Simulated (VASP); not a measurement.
# Sr8Ti8HO24 (a cell with a defect) in VASP: notebook

The runs below take Sr8Ti8HO24 (a cell with a defect) through single point, with PBE.

All numbers are computed with VASP 6.6.1; they aren't measurements. Logs are shortened: lines on timing, memory, paths and dates and some standing lists are left out, and cuts for length are marked.

**1. The cell of the first run**

The cell holds a defect, 41 atoms: a = 7.811 Å, b = 7.811 Å, c = 7.811 Å, α = 90.00°, β = 90.00°, γ = 90.00°.

**2. Single point, PBE, collinear spin**

INCAR reads:

```
SYSTEM = Sr8Ti8HO24
ALGO     = Normal         ! electronic algorithm
EDIFF    = 1E-6           ! SCF threshold, eV
ENCUT    = 520            ! plane-wave cutoff, eV
GGA      = PE             ! functional
ISIF     = 2              ! what is computed and relaxed
ISMEAR   = 0              ! smearing method
ISPIN    = 2              ! spin polarisation
LASPH    = .TRUE.         ! aspherical terms in the spheres
LCHARG   = .FALSE.        ! write CHGCAR
LMAXMIX  = 4              ! l up to which the mixer works
LORBIT   = 11             ! projections on sites
LREAL    = Auto         
LUSENCCL = .FALSE.      
LWAVE    = .FALSE.        ! write WAVECAR
MAGMOM   = 0 0 0 0 0 0 0.5 0 0 0 0 0 0 0 0 0 0 0 0 0 0 0 0 0 0 0 0 0.5 0 0 0 0 0 0 0.5 0 0 0 0 0 0.5 ! initial moments
NBANDS   = 190            ! bands
NELM     = 150            ! most SCF steps
PREC     = Accurate       ! precision mode
SIGMA    = 0.05           ! smearing width, eV
```

KPOINTS reads:

```
k-points
0
G
  2 2 2
  0 0 0
```

POSCAR reads:

```
Sr8Ti8HO24
1.0
    7.8105600000      0.0000000000      0.0000000000
    0.0000000000      7.8105600000      0.0000000000
    0.0000000000      0.0000000000      7.8105600000
Sr Ti O H
8 8 24 1
Direct
    0.2525571231      0.2521305121      0.2517426705
    0.2554890225      0.2440215337      0.7518133604
    0.2654743055      0.7576742485      0.2517295828
    0.2606928588      0.7563617509      0.7520492724
    0.7402495005      0.2482843446      0.2519455715
    0.7421258691      0.2433752369      0.7518646710
    0.7289956509      0.7609791697      0.2517873527
    0.7405397521      0.7520460248      0.7521623908
   -0.0018938780     -0.0086516998      0.0054989168
   -0.0019399160     -0.0088374983      0.4985863867
   -0.0011552739      0.4929398636     -0.0145857715
   -0.0010397925      0.4931198163      0.5187684954
    0.4980743953      0.0037556799      0.0013259884
    0.4979673175      0.0036861325      0.5021952492
    0.4982007228      0.5013972496      0.0007882269
    0.4981288471      0.5014448673      0.5026383254
    0.2471742099     -0.0006901311     -0.0024348463
    0.2472064792     -0.0014608741      0.5057456716
    0.2463643763      0.5043285839      0.0143974856
    0.2462682826      0.5054303682      0.4892874439
    0.7487983983      0.0045514055      0.0062882699
    0.7488096588      0.0054236456      0.4970059805
    0.7501586694      0.5002633803     -0.0162756304
    0.7503045139      0.4996382521      0.5200439349
    0.0009417030      0.2551560318     -0.0315992656
    0.0017226235      0.2554093302      0.5350019713
   -0.0049200062      0.7500117802      0.0490012166
   -0.0056535247      0.7498823657      0.4544548983
    0.4961049772      0.2520972796      0.0098511790
    0.4953614644      0.2521484471      0.4935231237
    0.5003726722      0.7526243195     -0.0060753693
    0.5012371779      0.7527021330      0.5092993735
    0.0021230446      0.0407447169      0.2515589630
   -0.0061765543     -0.0337850463      0.7514753846
   -0.0162025871      0.4723580573      0.2518731340
    0.0130508360      0.5463816950      0.7520250282
    0.4940587721     -0.0042133779      0.2516235347
    0.5018708541      0.0104702566      0.7516648344
    0.5124062184      0.5100854236      0.2517077450
    0.4833138289      0.4937410670      0.7516978662
    0.9918959441      0.5983744306      0.2526005718
```

Potentials or basis: VASP PAW PBE potentials, release 64 (Sr_sv, Ti_sv, O, H).

Command:

```bash
$ cat potpaw_PBE.64/Sr_sv/POTCAR potpaw_PBE.64/Ti_sv/POTCAR potpaw_PBE.64/O/POTCAR potpaw_PBE.64/H/POTCAR > POTCAR
$ mpirun -np 1 vasp_std > vasp.out
```

OUTCAR:

```text
SYSTEM = Sr8Ti8HO24
   EDIFF = 1E-6
   ENCUT = 520
   GGA = PE
   ISIF = 2
   ISMEAR = 0
   ISPIN = 2
   LASPH = .TRUE.
   LORBIT = 11
   LREAL = Auto
   NELM = 150
   PREC = Accurate

 ion  position               nearest neighbor table
   1  0.253  0.252  0.252-  33 2.56  30 2.68  29 2.68  19 2.71  20 2.71  35 2.71  37 2.75  17 2.80
                            18 2.80  39 2.86  26 2.96  25 2.96  14 3.36  13 3.36  16 3.36  15 3.36
   2  0.255  0.244  0.752-  26 2.61  25 2.61  40 2.64  38 2.65  17 2.71  18 2.72  30 2.75  29 2.76
                            19 2.89  20 2.89  34 2.98  36 3.03  13 3.30  14 3.30  12 3.33  11 3.34
   3  0.265  0.758  0.252-  41 2.47  37 2.58  27 2.64  28 2.64  20 2.71  19 2.72  31 2.72  32 2.73
                            39 2.73  18 2.74  17 2.74  33 3.02  35 3.13  14 3.29  13 3.29  16 3.34
   4  0.261  0.756  0.752-  36 2.54  34 2.65  31 2.66  32 2.67  40 2.69  17 2.70  18 2.70  38 2.74
                            20 2.84  19 2.84  27 3.11  28 3.12  13 3.31  14 3.31  15 3.34  16 3.35
   5  0.740  0.248  0.252-  35 2.58  33 2.61  29 2.69  30 2.69  22 2.70  21 2.70  39 2.71  37 2.75
                            24 2.87  23 2.88  25 3.01  26 3.01  14 3.32  13 3.33  16 3.36  15 3.37
   6  0.742  0.243  0.752-  38 2.61  25 2.64  26 2.64  24 2.70  23 2.70  22 2.72  21 2.73  29 2.79
                            30 2.79  40 2.81  34 2.92  36 3.17  13 3.31  14 3.31  12 3.34  11 3.34
   7  0.729  0.761  0.252-  41 2.41  39 2.59  37 2.59  28 2.61  27 2.61  32 2.69  31 2.69  21 2.71
                            22 2.71  23 2.93  24 2.93  35 3.01  33 3.05  14 3.27  13 3.27  16 3.35
   8  0.741  0.752  0.752-  34 2.59  31 2.66  32 2.66  36 2.67  23 2.67  24 2.68  38 2.75  21 2.80
                            22 2.81  40 2.85  27 3.05  28 3.06  15 3.34  16 3.35  13 3.35  14 3.36
   9  0.998  0.991  0.005-  27 1.92  17 1.95  21 1.95  33 1.96  34 1.99  25 2.08   7 3.37   3 3.38
[... 18 lines left out ...]
  20  0.246  0.505  0.489-  12 1.95  16 1.97   3 2.71   1 2.71   4 2.84   2 2.89
  21  0.749  0.005  0.006-   9 1.95  13 1.96   5 2.70   7 2.71   6 2.73   8 2.80
  22  0.749  0.005  0.497-  10 1.95  14 1.96   5 2.70   7 2.71   6 2.72   8 2.81
[... 10 lines left out ...]
  33  0.002  0.041  0.252-   9 1.96  10 1.97   1 2.56   5 2.61   3 3.02   7 3.05
  34  0.994  0.966  0.751-  10 1.99   9 1.99   8 2.59   4 2.65   6 2.92   2 2.98
  35  0.984  0.472  0.252-  41 0.99  11 2.09  12 2.09   5 2.58   1 2.71   7 3.01   3 3.13
  36  0.013  0.546  0.752-  12 1.87  11 1.87   4 2.54   8 2.67   2 3.03   6 3.17
  37  0.494  0.996  0.252-  13 1.96  14 1.96   3 2.58   7 2.59   1 2.75   5 2.75
  38  0.502  0.010  0.752-  14 1.95  13 1.95   6 2.61   2 2.65   4 2.74   8 2.75
  39  0.512  0.510  0.252-  15 1.96  16 1.96   7 2.59   5 2.71   3 2.73   1 2.86
  40  0.483  0.494  0.752-  16 1.95  15 1.95   2 2.64   4 2.69   6 2.81   8 2.85
  41  0.992  0.598  0.253-  35 0.99   7 2.41   3 2.47

  LATTYP: Found a simple cubic cell.
 ALAT       =     7.8105600000

  Lattice vectors:

 A1 = (   7.8105600000,   0.0000000000,   0.0000000000)
 A2 = (   0.0000000000,   7.8105600000,   0.0000000000)
 A3 = (   0.0000000000,   0.0000000000,   7.8105600000)

Analysis of symmetry for initial positions (statically):
[... 258 lines left out ...]
 spin component 1

 k-point     1 :       0.0000    0.0000    0.0000
  band No.  band energies     occupation
      1     -52.2051      1.00000
      2     -52.2002      1.00000
      3     -52.1417      1.00000
      4     -52.1371      1.00000
      5     -51.9743      1.00000
      6     -51.9708      1.00000
[... 1389 lines left out ...]
    171       7.7030      0.00000
    172       7.7048      0.00000
 Fermi energy:         6.2997795123

 spin component 2

 k-point     1 :       0.0000    0.0000    0.0000
  band No.  band energies     occupation
      1     -52.2065      1.00000
      2     -52.2015      1.00000
      3     -52.1429      1.00000
      4     -52.1384      1.00000
      5     -51.9746      1.00000
      6     -51.9711      1.00000
[... 1389 lines left out ...]
    171       7.7022      0.00000
    172       7.7039      0.00000
 [bands above 172 left out]

------------------------ aborting loop because EDIFF is reached ----------------------------------------

  FORCE on cell =-STRESS in cart. coord.  units (eV):
  Direction    XX          YY          ZZ          XY          YZ          ZX
  --------------------------------------------------------------------------------------
  -------------------------------------------------------------------------------------
  Total       21.7979194     16.5234271     19.7491007      0.4408032     -0.0876983      0.0371730
  in kB       73.2958029     55.5602502     66.4066218      1.4822069     -0.2948867      0.1249949
  external PRESSURE =      65.0875583 kB  Pullay stress =       0.0000000 kB

 VOLUME and BASIS-vectors are now :
 -----------------------------------------------------------------------------
  energy-cutoff  :      520.00
  volume of cell :      476.48
      direct lattice vectors                 reciprocal lattice vectors
     7.810560000  0.000000000  0.000000000     0.128031793  0.000000000  0.000000000
     0.000000000  7.810560000  0.000000000     0.000000000  0.128031793  0.000000000
     0.000000000  0.000000000  7.810560000     0.000000000  0.000000000  0.128031793

 POSITION                                       TOTAL-FORCE (eV/Angst)
 -----------------------------------------------------------------------------------
      1.97261      1.96928      1.96625        -0.018493      0.012041      0.005146
      1.99551      1.90594      5.87208         0.007469     -0.006185      0.004605
      2.07350      5.91786      1.96615        -0.056615     -0.000570      0.003454
      2.03616      5.90761      5.87393        -0.030883     -0.010501     -0.006471
      5.78176      1.93924      1.96784         0.010249      0.017569      0.001101
      5.79642      1.90090      5.87248        -0.012792     -0.003511     -0.005619
[... 33 lines left out ...]
      3.77495      3.85639      5.87118         0.005110     -0.004049      0.003831
      7.74726      4.67364      1.97295         0.018243      0.028555     -0.002484
 -----------------------------------------------------------------------------------
    total drift:                                0.050130     -0.065799     -0.043579

  FREE ENERGIE OF THE ION-ELECTRON SYSTEM (eV)
  ---------------------------------------------------
  free  energy   TOTEN  =      -322.8579055242 eV

  energy  without entropy=     -322.8370037343  energy(sigma->0) =     -322.84745463

 total charge

# of ion       s       p       d       tot
------------------------------------------
    1        1.999   5.799   0.209   8.007
    2        2.001   5.801   0.217   8.020
    3        2.002   5.804   0.227   8.034
    4        2.001   5.803   0.221   8.025
    5        2.000   5.800   0.210   8.009
    6        2.001   5.801   0.217   8.019
[... 33 lines left out ...]
   40        1.564   3.497   0.000   5.061
   41        0.609   0.133   0.000   0.742
--------------------------------------------------
tot         71.968 181.008  16.089 269.064

 magnetization (x)

# of ion       s       p       d       tot
------------------------------------------
    1       -0.000  -0.000  -0.000  -0.000
    2       -0.000  -0.000  -0.000  -0.000
    3       -0.000  -0.000  -0.000  -0.000
    4       -0.000  -0.000  -0.000  -0.000
    5       -0.000  -0.000  -0.000  -0.000
    6       -0.000  -0.000  -0.000  -0.000
[... 33 lines left out ...]
   40        0.000   0.000   0.000   0.000
   41        0.000   0.000   0.000   0.000
--------------------------------------------------
tot         -0.000   0.001  -0.006  -0.005
```

Run time: 11 min. Hardware: 1 × NVIDIA H100 80GB with 1 thread of AMD EPYC 7R13 (Zen 3), shared host; peak memory 2.2 GiB.

What came out:

```
Free energy                                           : -322.8579 eV
Pressure                                              : 6.5 GPa
Largest force                                         : 0.083 eV/Å
Net moment                                            : -0.01 μB per cell
Valence electrons inside the program's atomic spheres : Sr 8.01, 8.02, 8.03, 8.04 (each value once); Ti 10.28, 10.36, 10.37, 10.35, 10.32 (each value once); O 5.06, 5.05, 5.04, 5.07, 5.17, 5.09 (each value once); H 0.74
```

Forces on the atoms (eV/Å):
```
Sr  -0.018  0.012  0.005
Sr   0.007 -0.006  0.005
Sr  -0.057 -0.001  0.003
Sr  -0.031 -0.011 -0.006
Sr   0.010  0.018  0.001
Sr  -0.013 -0.004 -0.006
Sr   0.041  0.001 -0.002
Sr   0.020 -0.009 -0.013
Ti   0.005 -0.079 -0.014
Ti   0.003 -0.072  0.012
Ti   0.001  0.073  0.039
Ti  -0.013  0.052 -0.055
Ti  -0.003 -0.031 -0.028
Ti   0.004 -0.029  0.015
Ti   0.009 -0.014 -0.020
Ti   0.016  0.000  0.015
O    0.019  0.019  0.004
O    0.019  0.023 -0.009
O   -0.002  0.007  0.004
O    0.022 -0.002 -0.006
O   -0.012  0.018  0.001
O   -0.010  0.016  0.001
O    0.003  0.004  0.015
O   -0.016  0.003 -0.009
O   -0.005 -0.003  0.014
O   -0.004 -0.033 -0.008
O   -0.004 -0.022 -0.022
O    0.002 -0.005  0.010
O    0.004 -0.003  0.008
O   -0.002  0.000 -0.004
O    0.001  0.007  0.011
O   -0.006  0.003  0.003
O   -0.005  0.029  0.016
O    0.000  0.030  0.009
O   -0.003 -0.066 -0.001
O   -0.004  0.023 -0.005
O    0.004  0.023  0.008
O    0.001  0.007  0.004
O   -0.007 -0.005  0.006
O    0.005 -0.004  0.004
H    0.018  0.029 -0.002
```

Levels at points of the mesh, in eV from the Fermi level:
Spin up:
```tsv
k point	band 156	band 157	band 158	band 159	band 160	band 161	band 162	band 163	band 164	band 165
(0.00, 0.00, 0.00)	-2.41	-2.28	-2.24	-2.21	-2.19	-0.06	-0.02	-0.02	0.08	0.12
(0.50, 0.00, 0.00)	-2.71	-2.71	-2.70	-2.67	-2.27	0.00	0.25	0.88	0.92	0.94
(0.00, 0.50, 0.00)	-2.74	-2.71	-2.68	-2.40	-2.21	0.00	0.01	0.83	0.87	0.94
(0.00, 0.00, 0.50)	-2.73	-2.72	-2.64	-2.21	-2.19	0.04	0.05	0.64	0.69	0.93
(0.50, 0.50, 0.00)	-2.83	-2.80	-2.75	-2.69	-2.65	0.82	0.86	0.90	0.96	1.00
(0.00, 0.50, 0.50)	-2.77	-2.77	-2.65	-2.65	-2.62	0.67	0.84	0.85	0.90	0.90
(0.50, 0.00, 0.50)	-2.77	-2.73	-2.72	-2.68	-2.67	0.62	0.91	0.91	0.95	0.98
(0.50, 0.50, 0.50)	-2.81	-2.75	-2.74	-2.71	-2.70	0.85	1.04	1.19	1.22	1.31
```
Spin down:
| k point | band 158 | band 159 | band 160 | band 161 | band 162 | band 163 |
| --- | --- | --- | --- | --- | --- | --- |
| (0.00, 0.00, 0.00) | -2.24 | -2.21 | -2.19 | -0.07 | -0.02 | -0.01 |
| (0.50, 0.00, 0.00) | -2.70 | -2.67 | -2.27 | 0.00 | 0.25 | 0.88 |
| (0.00, 0.50, 0.00) | -2.68 | -2.40 | -2.21 | 0.00 | 0.01 | 0.83 |
| (0.00, 0.00, 0.50) | -2.64 | -2.21 | -2.19 | 0.04 | 0.05 | 0.64 |
| (0.50, 0.50, 0.00) | -2.75 | -2.69 | -2.65 | 0.82 | 0.86 | 0.90 |
| (0.00, 0.50, 0.50) | -2.65 | -2.65 | -2.62 | 0.67 | 0.83 | 0.84 |
| (0.50, 0.00, 0.50) | -2.72 | -2.68 | -2.67 | 0.62 | 0.91 | 0.91 |
| (0.50, 0.50, 0.50) | -2.74 | -2.71 | -2.70 | 0.85 | 1.04 | 1.19 |

Caveat: the k points lie up to 0.40 Å⁻¹ apart; semilocal functionals often make such compounds metallic where correlation or magnetic order opens a gap, which also shifts bond lengths.

[end of part 1 of 2]
